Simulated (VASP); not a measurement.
# Mg2V (Fm-3m) in VASP: a series of runs

Mg2V is run at these levels: PBE; tasks: single point, relaxation of cell and atoms.

All numbers are computed with VASP 6.6.1; they aren't measurements. Logs are shortened: lines on timing, memory, paths and dates and some standing lists are left out, and cuts for length are marked.

## (1) The cell of the first run

It takes space group Fm-3m (No. 225, cubic). The conventional cell has a = 6.727 Å, b = 6.727 Å, c = 6.727 Å, α = 90.00°, β = 90.00°, γ = 90.00°. Within 3.8 Å of Mg (site symmetry -43m) lie 4 V at 2.91 Å and 6 Mg at 3.36 Å. V (site symmetry m-3m) has 8 Mg at 2.91 Å within 3.8 Å.

## (2) Single point, PBE, collinear spin, ferromagnetic start

The input, INCAR:

```
SYSTEM = Mg2V
  ALGO = Fast
  EDIFF = 1E-6
  ENCUT = 520
  GGA = PE
  ISIF = 2
  ISMEAR = 0
  ISPIN = 2
  LASPH = .TRUE.
  LCHARG = .TRUE.
  LELF = .TRUE.
  LMAXMIX = 4
  LORBIT = 11
  LREAL = .FALSE.
  LVHAR = .TRUE.
  LWAVE = .FALSE.
  MAGMOM = 0 0 2.55
  NBANDS = 20
  NELM = 150
  PREC = Accurate
  SIGMA = 0.1
```

The input, KPOINTS:

```
k-points
0
G
  6 6 6
  0 0 0
```

The input, POSCAR:

```
Mg2V
1.0
    0.0000000000      3.3634196353      3.3634196353
    3.3634196353      0.0000000000      3.3634196353
    3.3634196353      3.3634196353      0.0000000000
Mg V
2 1
Direct
    0.2500000000      0.2500000000      0.2500000000
    0.7500000000      0.7500000000      0.7500000000
    0.0000000000      0.0000000000      0.0000000000
```

Potentials or basis: VASP PAW PBE potentials, release 64 (Mg, V_sv).

Started as:

```bash
cat potpaw_PBE.64/Mg/POTCAR potpaw_PBE.64/V_sv/POTCAR > POTCAR
mpirun -np 1 vasp_std > vasp.out
```

OUTCAR:

```text
SYSTEM = Mg2V
   EDIFF = 1E-6
   ENCUT = 520
   GGA = PE
   ISIF = 2
   ISMEAR = 0
   ISPIN = 2
   LASPH = .TRUE.
   LORBIT = 11
   LREAL = .FALSE.
   NELM = 150
   PREC = Accurate

 ion  position               nearest neighbor table
   1  0.250  0.250  0.250-   3 2.91   3 2.91   3 2.91   3 2.91   2 3.36   2 3.36   2 3.36   2 3.36
                             2 3.36   2 3.36
   2  0.750  0.750  0.750-   3 2.91   3 2.91   3 2.91   3 2.91   1 3.36   1 3.36   1 3.36   1 3.36
                             1 3.36   1 3.36
   3  0.000  0.000  0.000-   1 2.91   2 2.91   2 2.91   2 2.91   2 2.91   1 2.91   1 2.91   1 2.91

  LATTYP: Found a face centered cubic cell.
 ALAT       =     6.7268392706

  Lattice vectors:

 A1 = (   0.0000000000,   3.3634196353,   3.3634196353)
 A2 = (   3.3634196353,   0.0000000000,   3.3634196353)
 A3 = (   3.3634196353,   3.3634196353,   0.0000000000)

Analysis of symmetry for initial positions (statically):
=====================================================================
 Subroutine PRICEL returns:
 Original cell was already a primitive cell.

 Routine SETGRP: Setting up the symmetry group for a
 face centered cubic supercell.

 Subroutine GETGRP returns: Found 48 space group operations
 (whereof 48 operations were pure point group operations)
 out of a pool of 48 trial point group operations.

The static configuration has the point symmetry O_h .

Analysis of symmetry for dynamics (positions and initial velocities):
=====================================================================
 Subroutine PRICEL returns:
 Original cell was already a primitive cell.

 Routine SETGRP: Setting up the symmetry group for a
 face centered cubic supercell.

 Subroutine GETGRP returns: Found 48 space group operations
 (whereof 48 operations were pure point group operations)
 out of a pool of 48 trial point group operations.

The dynamic configuration has the point symmetry O_h .

Analysis of structural, dynamic, and magnetic symmetry:
=====================================================================
 Subroutine PRICEL returns:
 Original cell was already a primitive cell.

 Routine SETGRP: Setting up the symmetry group for a
 face centered cubic supercell.

 Subroutine GETGRP returns: Found 48 space group operations
 (whereof 48 operations were pure point group operations)
 out of a pool of 48 trial point group operations.

The overall configuration has the point symmetry O_h .

 Subroutine INISYM returns: Found 48 space group operations
 (whereof 48 operations are pure point group operations),
 and found     1 'primitive' translations

----------------------------------------------------------------------------------------

                                     Primitive cell

  volume of cell :      76.0980

  direct lattice vectors                    reciprocal lattice vectors
     0.000000000  3.363419635  3.363419635    -0.148658227  0.148658227  0.148658227
     3.363419635  0.000000000  3.363419635     0.148658227 -0.148658227  0.148658227
     3.363419635  3.363419635  0.000000000     0.148658227  0.148658227 -0.148658227

  length of vectors
     4.756593664  4.756593664  4.756593664     0.257483602  0.257483602  0.257483602

  position of ions in fractional coordinates (direct lattice)
     0.250000000  0.250000000  0.250000000
     0.750000000  0.750000000  0.750000000
     0.000000000  0.000000000  0.000000000

  ion indices of the primitive-cell ions
   primitive index   ion index
                 1           1
                 2           2
                 3           3

----------------------------------------------------------------------------------------

 KPOINTS: k-points

Automatic generation of k-mesh.
 Grid dimensions read from file:
 generate k-points for:    6    6    6

 Generating k-lattice:

  Cartesian coordinates                     Fractional coordinates (reciprocal lattice)
    -0.024776371  0.024776371  0.024776371     0.166666667  0.000000000  0.000000000
     0.024776371 -0.024776371  0.024776371     0.000000000  0.166666667  0.000000000
     0.024776371  0.024776371 -0.024776371     0.000000000  0.000000000  0.166666667

  Length of vectors
     0.042913934  0.042913934  0.042913934

  Shift w.r.t. Gamma in fractional coordinates (k-lattice)
     0.000000000  0.000000000  0.000000000

 Subroutine IBZKPT returns following result:
 ===========================================

 Found     16 irreducible k-points:

 Following reciprocal coordinates:
            Coordinates               Weight
  0.000000  0.000000  0.000000      1.000000
  0.166667  0.000000  0.000000      8.000000
  0.333333  0.000000  0.000000      8.000000
  0.500000  0.000000  0.000000      4.000000
  0.166667  0.166667  0.000000      6.000000
  0.333333  0.166667  0.000000     24.000000
[... 8 lines left out ...]
 -0.333333  0.333333  0.166667     24.000000
 -0.333333  0.500000  0.166667     12.000000
   k-points           NKPTS =     16   k-points in BZ     NKDIM =     16   number of bands    NBANDS=     20
   number of dos      NEDOS =    301   number of ions     NIONS =      3
   total plane-waves  NPLWV =  46656
   dimension x,y,z NGX =    36 NGY =   36 NGZ =   36
   dimension x,y,z NGXF=    72 NGYF=   72 NGZF=   72
   ions per type =               2   1
   NGX,Y,Z   is equivalent  to a cutoff of  12.58, 12.58, 12.58 a.u.
   NGXF,Y,Z  is equivalent  to a cutoff of  25.16, 25.16, 25.16 a.u.
 SYSTEM =  Mg2V
   PREC   = accura    normal or accurate (medium, high low for compatibility)
   ISTART =      0    job   : 0-new  1-cont  2-samecut
   ICHARG =      2    charge: 1-file 2-atom 10-const
   ISPIN  =      2    spin polarized calculation?
   LNONCOLLINEAR =      F non collinear calculations
   LSORBIT =      F    spin-orbit coupling
   LASPH  =      T    aspherical Exc in radial PAW
   ENCUT  =  520.0 eV  38.22 Ry    6.18 a.u.   8.84  8.84  8.84*2*pi/ulx,y,z
   NELM   =    150;   NELMIN=  2; NELMDL= -5     # of ELM steps
   EDIFF  = 0.1E-05   stopping-criterion for ELM
   LREAL  =      F    real-space projection
   EDIFFG = 0.1E-04   stopping-criterion for IOM
   NSW    =      0    number of steps for IOM
   IBRION =     -1    ionic relax: 0-MD 1-quasi-New 2-CG
   NFREE  =      0    steps in history (QN), initial steepest desc. (CG)
   ISIF   =      2    stress and relaxation
   ISYM   =      2    0-nonsym 1-usesym 2-fastsym
   POTIM  = 0.5000    time-step for ionic-motion
   TEBEG  =    0.0;   TEEND  =   0.0 temperature during run
   PSTRESS=    0.0 pullay stress
   NELECT =      17.0000    total number of electrons
   NUPDOWN=      -1.0000    fix difference up-down
   EMIN   =  10.00;   EMAX   =-10.00  energy-range for DOS
   EFERMI =   0.00;   METHOD = LEGACY
   ISMEAR =     0;   SIGMA  =   0.10  broadening in eV -4-tet -1-fermi 0-gaus
   EFERMI_NEDOS =   21; number of points for ismear=-14 and -15
   IALGO  =     68    algorithm
   IMIX   =      4    mixing-type and parameters
     AMIX     =   0.40;   BMIX     =  1.00
     AMIX_MAG =   1.60;   BMIX_MAG =  1.00
  volume/ion in A,a.u.               =      25.37       171.18
  Fermi-wavevector in a.u.,A,eV,Ry     =   0.993345  1.877150 13.425333  0.986734
  Thomas-Fermi vector in A             =   2.125220
   LORBIT       =     11    0 simple, 1 ext, 2 COOP (PROOUT), +10 PAW based schemes
   GGA     = PE    functional components
   LHFCALC =     F    Hartree Fock is set to
   AEXX    =    0.0000 exact exchange contribution
   IVDW    =     0    specifies the selected vdW correction
   LEPSILON=     F    determine dielectric tensor
   LRPA    =     F    only Hartree local field effects (RPA)
 spin polarized calculation
 RMM-DIIS sequential band-by-band and
 Gauss-broadening in eV      SIGMA  =   0.10
  energy-cutoff  :      520.00
  volume of cell :       76.10
 maximum number of plane-waves:      2085
   NGX = 17   NGY = 17   NGZ = 17

 number of electron      17.0000006 magnetization       3.8648294

 Free energy of the ion-electron system (eV)
  ---------------------------------------------------
  ext. energy  EPLUGINS =         0.00000000
  ---------------------------------------------------
  free energy    TOTEN  =        -9.37028477 eV

  energy without entropy =       -9.35371821  energy(sigma->0) =       -9.36200149

 E-fermi :   2.3932     XC(G=0):  -8.5285

 val. band max:        2.3454974463   @ k =   0.3333   0.3333   0.0000
 cond. band min:       2.3997167762   @ k =  -0.3333   0.1667   0.0000
 fundamental gap:      0.0542193298
 Fermi energy:         2.3931820176

 spin component 1

 k-point     1 :       0.0000    0.0000    0.0000
  band No.  band energies     occupation
      1     -62.0197      1.00000
      2     -35.9304      1.00000
      3     -35.9304      1.00000
      4     -35.9304      1.00000
      5      -3.6117      1.00000
      6       1.3897      1.00000
[... 12 lines left out ...]
     19       9.3877      0.00000
[... 328 lines left out ...]
      3     -35.9310      1.00000
      4     -35.9308      1.00000
      5      -0.2256      1.00000
      6      -0.0653      1.00000
[... 12 lines left out ...]
     19      12.9034      0.00000
     20      13.1268      0.00000
 Fermi energy:         2.3931820176

 spin component 2

 k-point     1 :       0.0000    0.0000    0.0000
  band No.  band energies     occupation
      1     -59.2576      1.00000
      2     -33.1830      1.00000
      3     -33.1830      1.00000
      4     -33.1830      1.00000
      5      -3.0314      1.00000
      6       3.1758      0.00000
[... 12 lines left out ...]
     19       9.6386      0.00000
[... 329 lines left out ...]
      4     -33.1834      1.00000
      5       0.2639      1.00000
      6       0.8542      1.00000
[... 12 lines left out ...]
     19      13.5691      0.00000
     20      13.6248      0.00000

------------------------ aborting loop because EDIFF is reached ----------------------------------------

  FORCE on cell =-STRESS in cart. coord.  units (eV):
  Direction    XX          YY          ZZ          XY          YZ          ZX
  --------------------------------------------------------------------------------------
  -------------------------------------------------------------------------------------
  Total       -0.0149208     -0.0149208     -0.0149208      0.0000000      0.0000000     -0.0000000
  in kB       -0.3141446     -0.3141446     -0.3141446      0.0000000      0.0000000     -0.0000000
  external PRESSURE =      -0.3141446 kB  Pullay stress =       0.0000000 kB

 VOLUME and BASIS-vectors are now :
 -----------------------------------------------------------------------------
  energy-cutoff  :      520.00
  volume of cell :       76.10
      direct lattice vectors                 reciprocal lattice vectors
     0.000000000  3.363419635  3.363419635    -0.148658227  0.148658227  0.148658227
     3.363419635  0.000000000  3.363419635     0.148658227 -0.148658227  0.148658227
     3.363419635  3.363419635  0.000000000     0.148658227  0.148658227 -0.148658227

 POSITION                                       TOTAL-FORCE (eV/Angst)
 -----------------------------------------------------------------------------------
      1.68171      1.68171      1.68171        -0.000000      0.000000     -0.000000
      5.04513      5.04513      5.04513         0.000000      0.000000      0.000000
      0.00000      0.00000      0.00000        -0.000000     -0.000000      0.000000
 -----------------------------------------------------------------------------------
    total drift:                               -0.000000      0.000000      0.000000

  FREE ENERGIE OF THE ION-ELECTRON SYSTEM (eV)
  ---------------------------------------------------
  free  energy   TOTEN  =        -9.3702847733 eV

  energy  without entropy=       -9.3537182144  energy(sigma->0) =       -9.36200149

 total charge

# of ion       s       p       d       tot
------------------------------------------
    1        0.241   0.110   0.012   0.362
    2        0.241   0.110   0.012   0.362
    3        2.259   6.055   3.123  11.438
--------------------------------------------------
tot          2.740   6.275   3.147  12.163

 magnetization (x)

# of ion       s       p       d       tot
------------------------------------------
    1       -0.014   0.026   0.007   0.018
    2       -0.014   0.026   0.007   0.018
    3        0.070   0.022   2.832   2.923
--------------------------------------------------
tot          0.042   0.073   2.845   2.959
```

Run time: 79 s. Hardware: 1 thread of Intel Xeon Platinum 8488C (Sapphire Rapids), shared host; peak memory 0.25 GiB.

What came out:

```
Free energy                                           : -9.3703 eV
Pressure                                              : 0.0 GPa
Net moment                                            : 3.86 μB per cell
Site moments                                          : Mg +0.02; V +2.92 μB
Valence electrons inside the program's atomic spheres : Mg 0.36; V 11.44
```

Levels at points of the mesh, in eV from the Fermi level:
Spin up:
| k point | band 7 | band 8 | band 9 | band 10 | band 11 | band 12 | band 13 | band 14 |
| --- | --- | --- | --- | --- | --- | --- | --- | --- |
| (0.00, 0.00, 0.00) | -1.00 | -1.00 | -0.26 | -0.26 | 3.62 | 3.62 | 3.62 | 5.07 |
| (0.50, 0.00, 0.00) | -0.85 | -0.85 | -0.33 | -0.11 | -0.11 | 2.09 | 2.09 | 4.90 |
| (0.50, 0.50, 0.00) | -1.77 | -0.35 | -0.20 | -0.20 | 0.03 | 0.20 | 0.20 | 3.48 |
Spin down:
| k point | band 3 | band 4 | band 5 | band 6 | band 7 | band 8 | band 9 | band 10 |
| --- | --- | --- | --- | --- | --- | --- | --- | --- |
| (0.00, 0.00, 0.00) | -35.58 | -35.58 | -5.42 | 0.78 | 0.78 | 0.78 | 2.04 | 2.04 |
| (0.50, 0.00, 0.00) | -35.58 | -35.58 | -3.20 | -2.76 | 0.97 | 0.97 | 1.86 | 2.34 |
| (0.50, 0.50, 0.00) | -35.58 | -35.58 | -2.42 | -1.89 | -0.54 | 0.78 | 0.78 | 1.49 |

## (3) Relaxation of cell and atoms, PBE, collinear spin, ferromagnetic start

This run uses another cell than the first one, of 16.38 Å³/atom.

The input, INCAR:

```
PREC = Accurate ; ENCUT = 600
EDIFF = 1E-6 ; ISMEAR = 0
SIGMA = 0.1 ; LREAL = False
LASPH = True ; NELM = 150
ALGO = Normal ; ISIF = 3
LWAVE = False ; LCHARG = False
ISPIN = 2 ; MAGMOM = 0 0 2.55
LORBIT = 11 ; LMAXMIX = 4
GGA = PE ; IBRION = 2
NSW = 90 ; EDIFFG = -0.04
```

The input, KPOINTS:

```
regular mesh
0
Gamma
  6 6 6
```

The input, POSCAR:

```
Mg2V
1.0
    0.0000000000      2.9072984396      2.9072984396
    2.9072984396      0.0000000000      2.9072984396
    2.9072984396      2.9072984396      0.0000000000
Mg V
2 1
Direct
    0.2500000000      0.2500000000      0.2500000000
    0.7500000000      0.7500000000      0.7500000000
    0.0000000000      0.0000000000      0.0000000000
```

Potentials or basis: VASP PAW PBE potentials, release 64 (Mg, V_sv).

Started as:

```bash
cat potpaw_PBE.64/Mg/POTCAR potpaw_PBE.64/V_sv/POTCAR > POTCAR
mpirun -np 1 vasp_std > vasp.out
```

It took 4.5 min on 1 thread of Intel Xeon Platinum 8488C (Sapphire Rapids), shared host; peak memory 0.25 GiB.

It converged, with:

| Property | Result |
| --- | --- |
| Free energy | -8.6670 eV |
| Relaxed volume | 23.40 Å³/atom |
| Relaxed cell | a = 4.630 Å, b = 4.630 Å, c = 4.630 Å, α = 60.00°, β = 60.00°, γ = 60.00° |
| Space group after relaxing (to 0.1 Å) | Fm-3m (No. 225) |
| Energy gained by relaxing | 410.1 meV/atom |
| Ionic steps | 4 |
| Pressure after relaxing | -0.2 GPa |
| Net moment | 0.00 μB per cell |
| Valence electrons inside the program's atomic spheres | Mg 0.39; V 11.38 |

Step by step:
```
step  energy change (eV)  largest force (eV/Å)  pressure (GPa)  volume (Å³)
   1              0.0000                0.0000           32.18        49.15
   2             -1.1587                0.0000           -3.24        76.46
   3             -1.2057                0.0000            2.43        66.29
   4             -1.2304                0.0000           -0.20        70.19
```

Final structure:
```
Mg V
1.0
     0.00000    3.27396    3.27396
     3.27396    0.00000    3.27396
     3.27396    3.27396    0.00000
Mg V
2 1
Cartesian
  1.6370 1.6370 1.6370
  4.9109 4.9109 4.9109
  0.0000 3.2740 3.2740
```

Levels at points of the mesh, in eV from the Fermi level:
Spin up:
| k point | band 5 | band 6 | band 7 | band 8 | band 9 | band 10 | band 11 | band 12 |
| --- | --- | --- | --- | --- | --- | --- | --- | --- |
| (0.00, 0.00, 0.00) | -5.87 | -0.62 | -0.62 | -0.62 | 0.21 | 0.21 | 4.31 | 4.31 |
| (0.50, 0.00, 0.00) | -3.66 | -2.92 | -0.45 | -0.45 | 0.18 | 0.38 | 0.38 | 2.71 |
| (0.50, 0.50, 0.00) | -2.54 | -2.45 | -1.42 | 0.17 | 0.27 | 0.27 | 0.54 | 0.63 |
Spin down:
```tsv
k point	band 4	band 5	band 6	band 7	band 8	band 9	band 10	band 11	band 12	band 13
(0.00, 0.00, 0.00)	-37.97	-5.87	-0.62	-0.62	-0.62	0.21	0.21	4.31	4.31	4.31
(0.50, 0.00, 0.00)	-37.97	-3.66	-2.92	-0.45	-0.45	0.19	0.38	0.38	2.71	2.71
(0.50, 0.50, 0.00)	-37.97	-2.54	-2.45	-1.42	0.17	0.27	0.27	0.54	0.63	0.63
```

Caveat: the volume moved by over 15 % at a fixed basis, so the end points are rough; the moments typed at the start vanished in this run.
